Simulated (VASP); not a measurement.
Write the native input for VASP 6.6.1 that does the following.

```
Task                   : relaxation of cell and atoms
Functional             : PBE
Potentials or basis    : VASP PAW PBE potentials, release 64 (Tl_d, Mo_sv, F)
Cutoff                 : 600 eV
k mesh                 : 4 × 4 × 4
Occupations            : gaussian, width 0.1 eV
Spin                   : collinear spin
Starting moments       : [0.0, 1.0, 1.0, 1.0, 1.0, 0.0] μB
Dipole correction      : no
Further INCAR settings : ALGO = Normal; EDIFF = 1e-06; IBRION = 2; EDIFFG = -0.04; NSW = 90; ISIF = 3
```

The structure of TlMo4F lies in POSCAR:

```
TlMo4F
1.0
    4.0474629400      0.0000000000      0.0000000000
    0.0000000000      4.0474629400      0.0000000000
    0.0000000000      0.0000000000      5.7239309800
Tl Mo F
1 4 1
Direct
    0.5000000000      0.5000000000      0.5000000000
    0.5000000000      0.0000000000      0.7265759700
    0.0000000000      0.5000000000      0.2734240300
    0.5000000000      0.0000000000      0.2734240300
    0.0000000000      0.5000000000      0.7265759700
    0.0000000000      0.0000000000      0.0000000000
```

The cell was generated, and may not be a known phase.

These files were run (other wordings do the same):

INCAR

```
PREC = Accurate
ENCUT = 600
EDIFF = 1E-6
ISMEAR = 0
SIGMA = 0.1
LREAL = False
LASPH = True
NELM = 150
ALGO = Normal
ISIF = 3
LWAVE = False
LCHARG = False
ISPIN = 2
MAGMOM = 0 1 1 1 1 0
LORBIT = 11
LMAXMIX = 4
GGA = PE
IBRION = 2
NSW = 90
EDIFFG = -0.04
```

KPOINTS

```
regular mesh
0
Gamma
  4 4 4
```

Potentials or basis: VASP PAW PBE potentials, release 64 (Tl_d, Mo_sv, F).

Run with:

```console
$ cat potpaw_PBE.64/Tl_d/POTCAR potpaw_PBE.64/Mo_sv/POTCAR potpaw_PBE.64/F/POTCAR > POTCAR
$ mpirun -np 1 vasp_std > vasp.out
```

It gave:

```json
{
 "Relaxed volume": "19.34 Å³/atom",
 "Relaxed cell": "a = 4.487 Å, b = 4.487 Å, c = 5.761 Å, α = 90.00°, β = 90.00°, γ = 90.00°",
 "Space group after relaxing (to 0.1 Å)": "P4/mmm (No. 123)",
 "Pressure after relaxing": "-0.2 GPa",
 "Largest force after relaxing": "0.011 eV/Å",
 "Band gap on the k mesh": "zero (filled and empty bands overlap)",
 "Net moment": "0.00 μB per cell",
 "Valence electrons inside the program's atomic spheres": "Tl 11.49; Mo 12.56; F 6.03"
}
```

Caveat: the k points lie up to 0.35 Å⁻¹ apart in the final cell, too coarse for converged energies and pressures of a metal; the volume moved by over 15 % at a fixed basis, so the end points are rough; spin-orbit coupling is left out, which moves the levels of the heavy elements.

Wall time 47 min on 1 thread of Oxide Virtual Turin-like Processor (shared host), peak memory 0.31 GiB.
